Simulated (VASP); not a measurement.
## SrCl2: single point with r2SCAN

SrCl2, a slab with vacuum:

```xyz
3
Lattice="4.4316 0.0000 0.0000 -2.2158 3.8379 0.0000 0.0000 0.0000 30.6434" Properties=species:S:1:pos:R:3 pbc="T T T"
Sr    0.0000    0.0000    9.0000
Cl    0.0000    2.5586   10.3926
Cl    2.2158    1.2793    7.6074
```

| Property | Result |
| --- | --- |
| Program | VASP 6.6.1 |
| Task | single point |
| Functional | r2SCAN |
| Potentials or basis | VASP PAW PBE potentials, release 64 (Sr_sv, Cl) |
| Cutoff | 520 eV |
| k mesh | 6 × 6 × 1 |
| Occupations | fermi-dirac, width 0.02 eV |
| Spin | no spin polarisation |

* Largest force: 0.015 eV/Å
* Band gap on the k mesh: 6.62 eV, indirect (least direct gap 6.70 eV)

Forces in eV/Å, atoms in the order of the input:
```
Sr   0.000  0.000  0.000
Cl   0.000  0.000  0.015
Cl   0.000  0.000 -0.015
```

Levels at points of the mesh, in eV from the valence-band top:
| k point | band 10 | band 11 | band 12 | band 13 | band 14 | band 15 |
| --- | --- | --- | --- | --- | --- | --- |
| (0.00, 0.00, 0.00) | -0.16 | -0.16 | -0.08 | 6.62 | 7.56 | 7.56 |
| (0.50, 0.00, 0.00) | -0.54 | -0.33 | -0.23 | 6.81 | 8.23 | 9.10 |

It took 6.2 min on 1 thread of Intel(R) Xeon(R) 6975P-C (Granite Rapids), on a shared host, peak memory 0.72 GiB.

Caveat: the PAW data sets were made with another functional, which shifts forces and pressure a little.
